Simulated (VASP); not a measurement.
# AlCr2C (P4mm) in VASP: single point with PBE

Aim: the single point of AlCr2C with PBE.

Everything below comes from runs of VASP 6.6.1. Logs are shortened: lines on timing, memory, paths and dates and some standing lists are left out, and cuts for length are marked.

## 1. The cell of the first run

The structure is tetragonal, space group P4mm (No. 99). Conventional cell: a = 3.302 Å, b = 3.302 Å, c = 4.790 Å, α = 90.00°, β = 90.00°, γ = 90.00°. Al (site symmetry 4mm) has 4 Cr at 2.13 Å within 2.8 Å. Cr (site symmetry 2mm) has 2 C at 1.75 Å and 2 Al at 2.13 Å and 4 Cr at 2.33 Å within 2.4 Å. Within 2.3 Å of C (site symmetry 4mm) lie 4 Cr at 1.75 Å.

The cell was generated, and may not be a known phase.

## 2. Single point, PBE, collinear spin, ferromagnetic start

INCAR

```
SYSTEM = AlCr2C
PREC = Accurate
ENCUT = 520
EDIFF = 1E-6
ISMEAR = 0
SIGMA = 0.1
LREAL = .False.
LASPH = .True.
NELM = 150
ALGO = Normal
ISIF = 2
LWAVE = .False.
LCHARG = .True.
ISPIN = 2
MAGMOM = 0 -3 -3 0
LORBIT = 11
LMAXMIX = 4
GGA = PE
LELF = .True.
LVHAR = .True.
NBANDS = 28
```

KPOINTS

```
regular mesh
0
Gamma
  6 6 4
  0 0 0
```

POSCAR

```
AlCr2C
1.0
    3.3020919300      0.0000000000      0.0000000000
    0.0000000000      3.3020919300      0.0000000000
    0.0000000000      0.0000000000      4.7895243800
Al Cr C
1 2 1
Direct
    0.5000000000      0.5000000000      0.5926060900
    0.5000000000      0.0000000000      0.8750274300
    0.0000000000      0.5000000000      0.8750274300
    0.0000000000      0.0000000000      0.9945163800
```

Potentials or basis: VASP PAW PBE potentials, release 64 (Al, Cr_pv, C).

The run is started by

```
$ cat potpaw_PBE.64/Al/POTCAR potpaw_PBE.64/Cr_pv/POTCAR potpaw_PBE.64/C/POTCAR > POTCAR
$ mpirun -np 1 vasp_std > vasp.out
```

OUTCAR:

```text
SYSTEM = AlCr2C
   PREC = Accurate
   ENCUT = 520
   EDIFF = 1E-6
   ISMEAR = 0
   LREAL = .False.
   LASPH = .True.
   NELM = 150
   ISIF = 2
   ISPIN = 2
   LORBIT = 11
   GGA = PE

 ion  position               nearest neighbor table
   1  0.500  0.500  0.593-   2 2.13   3 2.13   2 2.13   3 2.13
   2  0.500  0.000  0.875-   4 1.75   4 1.75   1 2.13   1 2.13   3 2.33   3 2.33   3 2.33   3 2.33

   3  0.000  0.500  0.875-   4 1.75   4 1.75   1 2.13   1 2.13   2 2.33   2 2.33   2 2.33   2 2.33

   4  0.000  0.000  0.995-   2 1.75   3 1.75   3 1.75   2 1.75

  LATTYP: Found a simple tetragonal cell.
 ALAT       =     3.3020919300
 C/A-ratio  =     1.4504515566

  Lattice vectors:

 A1 = (   3.3020919300,   0.0000000000,   0.0000000000)
 A2 = (   0.0000000000,   3.3020919300,   0.0000000000)
 A3 = (   0.0000000000,   0.0000000000,   4.7895243800)

Analysis of symmetry for initial positions (statically):
=====================================================================
 Subroutine PRICEL returns:
 Original cell was already a primitive cell.

 Routine SETGRP: Setting up the symmetry group for a
 simple tetragonal supercell.

 Subroutine GETGRP returns: Found  8 space group operations
 (whereof  8 operations were pure point group operations)
 out of a pool of 16 trial point group operations.

The static configuration has the point symmetry C_4v.

Analysis of symmetry for dynamics (positions and initial velocities):
=====================================================================
 Subroutine PRICEL returns:
 Original cell was already a primitive cell.

 Routine SETGRP: Setting up the symmetry group for a
 simple tetragonal supercell.

 Subroutine GETGRP returns: Found  8 space group operations
 (whereof  8 operations were pure point group operations)
 out of a pool of 16 trial point group operations.

The dynamic configuration has the point symmetry C_4v.

Analysis of structural, dynamic, and magnetic symmetry:
=====================================================================
 Subroutine PRICEL returns:
 Original cell was already a primitive cell.

 Routine SETGRP: Setting up the symmetry group for a
 simple tetragonal supercell.

 Subroutine GETGRP returns: Found  8 space group operations
 (whereof  8 operations were pure point group operations)
 out of a pool of 16 trial point group operations.

The overall configuration has the point symmetry C_4v.

 Subroutine INISYM returns: Found  8 space group operations
 (whereof  8 operations are pure point group operations),
 and found     1 'primitive' translations

----------------------------------------------------------------------------------------

                                     Primitive cell

  volume of cell :      52.2241

  direct lattice vectors                    reciprocal lattice vectors
     3.302091930  0.000000000  0.000000000     0.302838328  0.000000000  0.000000000
     0.000000000  3.302091930  0.000000000     0.000000000  0.302838328  0.000000000
     0.000000000  0.000000000  4.789524380     0.000000000  0.000000000  0.208788999

  length of vectors
     3.302091930  3.302091930  4.789524380     0.302838328  0.302838328  0.208788999

  position of ions in fractional coordinates (direct lattice)
     0.500000000  0.500000000  0.592606090
     0.500000000  0.000000000  0.875027430
     0.000000000  0.500000000  0.875027430
     0.000000000  0.000000000  0.994516380

  ion indices of the primitive-cell ions
   primitive index   ion index
                 1           1
                 2           2
                 3           3
                 4           4

----------------------------------------------------------------------------------------

 KPOINTS: regular mesh

Automatic generation of k-mesh.
 Grid dimensions read from file:
 generate k-points for:    6    6    4

 Generating k-lattice:

  Cartesian coordinates                     Fractional coordinates (reciprocal lattice)
     0.050473055  0.000000000  0.000000000     0.166666667  0.000000000  0.000000000
     0.000000000  0.050473055  0.000000000     0.000000000  0.166666667  0.000000000
     0.000000000  0.000000000  0.052197250     0.000000000  0.000000000  0.250000000

  Length of vectors
     0.050473055  0.050473055  0.052197250

  Shift w.r.t. Gamma in fractional coordinates (k-lattice)
     0.000000000  0.000000000  0.000000000

 Subroutine IBZKPT returns following result:
 ===========================================

 Found     30 irreducible k-points:

 Following reciprocal coordinates:
            Coordinates               Weight
  0.000000  0.000000  0.000000      1.000000
  0.166667  0.000000  0.000000      4.000000
  0.333333  0.000000  0.000000      4.000000
  0.500000  0.000000  0.000000      2.000000
  0.166667  0.166667  0.000000      4.000000
  0.333333  0.166667  0.000000      8.000000
[... 16 lines left out ...]
  0.333333  0.000000  0.500000      4.000000
  0.500000  0.000000  0.500000      2.000000
 [... further k-points ...]
   k-points           NKPTS =     30   k-points in BZ     NKDIM =     30   number of bands    NBANDS=     28
   number of dos      NEDOS =    301   number of ions     NIONS =      4
   total plane-waves  NPLWV =  28224
   dimension x,y,z NGX =    28 NGY =   28 NGZ =   36
   dimension x,y,z NGXF=    56 NGYF=   56 NGZF=   72
   ions per type =               1   2   1
   NGX,Y,Z   is equivalent  to a cutoff of  14.10, 14.10, 12.50 a.u.
   NGXF,Y,Z  is equivalent  to a cutoff of  28.19, 28.19, 24.99 a.u.
 SYSTEM =  AlCr2C
   PREC   = accura    normal or accurate (medium, high low for compatibility)
   ISTART =      0    job   : 0-new  1-cont  2-samecut
   ICHARG =      2    charge: 1-file 2-atom 10-const
   ISPIN  =      2    spin polarized calculation?
   LNONCOLLINEAR =      F non collinear calculations
   LSORBIT =      F    spin-orbit coupling
   LASPH  =      T    aspherical Exc in radial PAW
   ENCUT  =  520.0 eV  38.22 Ry    6.18 a.u.   6.14  6.14  8.91*2*pi/ulx,y,z
   NELM   =    150;   NELMIN=  2; NELMDL= -5     # of ELM steps
   EDIFF  = 0.1E-05   stopping-criterion for ELM
   LREAL  =      F    real-space projection
   EDIFFG = 0.1E-04   stopping-criterion for IOM
   NSW    =      0    number of steps for IOM
   IBRION =     -1    ionic relax: 0-MD 1-quasi-New 2-CG
   NFREE  =      0    steps in history (QN), initial steepest desc. (CG)
   ISIF   =      2    stress and relaxation
   ISYM   =      2    0-nonsym 1-usesym 2-fastsym
   POTIM  = 0.5000    time-step for ionic-motion
   TEBEG  =    0.0;   TEEND  =   0.0 temperature during run
   PSTRESS=    0.0 pullay stress
   NELECT =      31.0000    total number of electrons
   NUPDOWN=      -1.0000    fix difference up-down
   EMIN   =  10.00;   EMAX   =-10.00  energy-range for DOS
   EFERMI =   0.00;   METHOD = LEGACY
   ISMEAR =     0;   SIGMA  =   0.10  broadening in eV -4-tet -1-fermi 0-gaus
   EFERMI_NEDOS =   21; number of points for ismear=-14 and -15
   IALGO  =     38    algorithm
   IMIX   =      4    mixing-type and parameters
     AMIX     =   0.40;   BMIX     =  1.00
     AMIX_MAG =   1.60;   BMIX_MAG =  1.00
  volume/ion in A,a.u.               =      13.06        88.11
  Fermi-wavevector in a.u.,A,eV,Ry     =   1.375852  2.599984 25.755416  1.892970
  Thomas-Fermi vector in A             =   2.501150
   LORBIT       =     11    0 simple, 1 ext, 2 COOP (PROOUT), +10 PAW based schemes
   GGA     = PE    functional components
   LHFCALC =     F    Hartree Fock is set to
   AEXX    =    0.0000 exact exchange contribution
   IVDW    =     0    specifies the selected vdW correction
   LEPSILON=     F    determine dielectric tensor
   LRPA    =     F    only Hartree local field effects (RPA)
 spin polarized calculation
 Gauss-broadening in eV      SIGMA  =   0.10
  energy-cutoff  :      520.00
  volume of cell :       52.22
 maximum number of plane-waves:      1436
 NGX is ok and might be reduce to    28

 number of electron      31.0000002 magnetization      -0.0008625

 Free energy of the ion-electron system (eV)
  ---------------------------------------------------
  ext. energy  EPLUGINS =         0.00000000
  ---------------------------------------------------
  free energy    TOTEN  =       -24.87777684 eV

  energy without entropy =      -24.85543507  energy(sigma->0) =      -24.86660596

 E-fermi :   6.9128     XC(G=0): -11.0299

 val. band max:        6.8949254189   @ k =   0.1667   0.0000   0.5000
 cond. band min:       6.9338901662   @ k =   0.5000   0.3333   0.2500
 fundamental gap:      0.0389647473
 Fermi energy:         6.9127636596

 spin component 1

 k-point     1 :       0.0000    0.0000    0.0000
  band No.  band energies     occupation
      1     -36.0937      1.00000
      2     -36.0937      1.00000
      3     -35.6492      1.00000
      4     -35.3684      1.00000
      5     -35.0450      1.00000
      6     -35.0450      1.00000
[... 19 lines left out ...]
     26      15.8287      0.00000
     27      16.1812      0.00000
[... 667 lines left out ...]
      5     -35.4238      1.00000
      6     -35.3833      1.00000
[... 19 lines left out ...]
     26      16.7076      0.00000
     27      16.9042      0.00000

 [... further k-points ...]

 spin component 2

 k-point     1 :       0.0000    0.0000    0.0000
  band No.  band energies     occupation
      1     -36.0940      1.00000
      2     -36.0940      1.00000
      3     -35.6495      1.00000
      4     -35.3688      1.00000
      5     -35.0453      1.00000
      6     -35.0453      1.00000
[... 19 lines left out ...]
     26      15.8286      0.00000
     27      16.1810      0.00000
[... 667 lines left out ...]
      5     -35.4241      1.00000
      6     -35.3836      1.00000
[... 19 lines left out ...]
     26      16.7075      0.00000
     27      16.9040      0.00000

 [... further k-points ...]

 [bands above 27 left out]

------------------------ aborting loop because EDIFF is reached ----------------------------------------

  FORCE on cell =-STRESS in cart. coord.  units (eV):
  Direction    XX          YY          ZZ          XY          YZ          ZX
  --------------------------------------------------------------------------------------
  -------------------------------------------------------------------------------------
  Total       27.5202449     27.5202449     14.1313289      0.0000000      0.0000000      0.0000000
  in kB      844.2910179    844.2910179    433.5337153      0.0000000      0.0000000      0.0000000
  external PRESSURE =     707.3719170 kB  Pullay stress =       0.0000000 kB

 VOLUME and BASIS-vectors are now :
 -----------------------------------------------------------------------------
  energy-cutoff  :      520.00
  volume of cell :       52.22
      direct lattice vectors                 reciprocal lattice vectors
     3.302091930  0.000000000  0.000000000     0.302838328  0.000000000  0.000000000
     0.000000000  3.302091930  0.000000000     0.000000000  0.302838328  0.000000000
     0.000000000  0.000000000  4.789524380     0.000000000  0.000000000  0.208788999

 POSITION                                       TOTAL-FORCE (eV/Angst)
 -----------------------------------------------------------------------------------
      1.65105      1.65105      2.83830        -0.000000     -0.000000     -9.877098
      1.65105      0.00000      4.19097        -0.000000      0.000000      2.377623
      0.00000      1.65105      4.19097         0.000000      0.000000      2.377623
      0.00000      0.00000      4.76326        -0.000000      0.000000      5.121852
 -----------------------------------------------------------------------------------
    total drift:                                0.000000     -0.000000      0.000069

  FREE ENERGIE OF THE ION-ELECTRON SYSTEM (eV)
  ---------------------------------------------------
  free  energy   TOTEN  =       -24.8777768439 eV

  energy  without entropy=      -24.8554350742  energy(sigma->0) =      -24.86660596

 total charge

# of ion       s       p       d       tot
------------------------------------------
    1        0.542   0.498   0.000   1.040
    2        0.525   6.632   4.774  11.931
    3        0.525   6.632   4.774  11.931
    4        0.973   1.693   0.000   2.667
--------------------------------------------------
tot          2.566  15.456   9.548  27.569

 magnetization (x)

# of ion       s       p       d       tot
------------------------------------------
    1       -0.000  -0.000   0.000  -0.000
    2       -0.000  -0.000  -0.000  -0.000
    3       -0.000  -0.000  -0.000  -0.000
    4        0.000   0.000   0.000   0.000
--------------------------------------------------
tot         -0.000  -0.000  -0.001  -0.001
```

It took 3.4 min on 1 thread of Intel Xeon 8259CL, shared host; peak memory 0.23 GiB.

What came out:

```yaml
Free_energy: -24.8778 eV
Pressure: 70.7 GPa
Largest_force: 9.877 eV/Å
Net_moment: 0.00 μB per cell
Valence_electrons_inside_the_program's_atomic_spheres: Al 1.04; Cr 11.93; C 2.67
```

Forces in eV/Å, atoms in the order of the input:
```
Al   0.000  0.000 -9.877
Cr   0.000  0.000  2.378
Cr   0.000  0.000  2.378
C    0.000  0.000  5.122
```

Caveat: the stress differs along the axes, from 43 to 84 GPa; an empty level that is flat over the whole mesh can mark a ghost state of the potentials, or a narrow d or f band; the moments typed at the start vanished in this run; forces of over 1 eV/Å act on the atoms, so gaps and moduli don't describe the material at rest.
